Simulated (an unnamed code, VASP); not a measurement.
## InSb in VASP and in the unnamed code

```
In Sb
1.0
     5.92042    0.00000    0.00000
     0.00000    5.93800    0.00000
     0.00000    0.00000    3.22250
In Sb
2 2
Cartesian
  0.0000 0.0000 0.0284
  2.9602 2.9690 3.1941
  0.0000 2.9690 0.8926
  2.9602 0.0000 2.3299
```

Alike in both runs: task single point; functional PBE; k mesh 4 × 4 × 7; occupations gaussian, width 0.05 eV; no spin polarisation.

|  | VASP | unnamed code |
| --- | --- | --- |
| version | VASP 6.6.1 | unnamed code |
| potentials or method | VASP PAW PBE potentials, release 64 (In_d, Sb) | scalar-relativistic, plane waves, PAW |
| plane-wave cutoff (eV) | 500 | 420 |
| valence electrons in the cell | 36 | 56 |

```csv
,VASP,unnamed code,unnamed code less VASP
gap on the k mesh at the Fermi level (eV),none,none,-
pressure (GPa),0.1,0.1,+0.04
"traceless stress, the component that is largest in VASP (GPa)",0.24,0.25,+0.005
rms of the force components (eV/Å),0.006,0.006,+0.0001
```

Atom by atom the forces differ by 0.000 eV/Å (rms over components). A gap of «none» marks a metal or a gap that the smearing closes. With one functional, cell and mesh, what is left measures potentials, basis and numerics. VASP's potentials hold 36 valence electrons a cell and the unnamed code's 56, so a difference there can come from the potentials and not from the codes.

Spin-orbit coupling is off throughout.

Cost of the runs:

- unnamed code: 10 s of wall time on 1 thread of an Intel Xeon at 2.7 GHz, started by `dft run input.yaml --threads 1 --pin off --max-ram 2560MiB --backend cpu --events-out ev --progress --plain --runs-dir out`.

Each time is that of a single run on a shared host, so it is rough. A time includes anything else that the run computed. The unnamed code was a development build. These times show the scale of the cost.
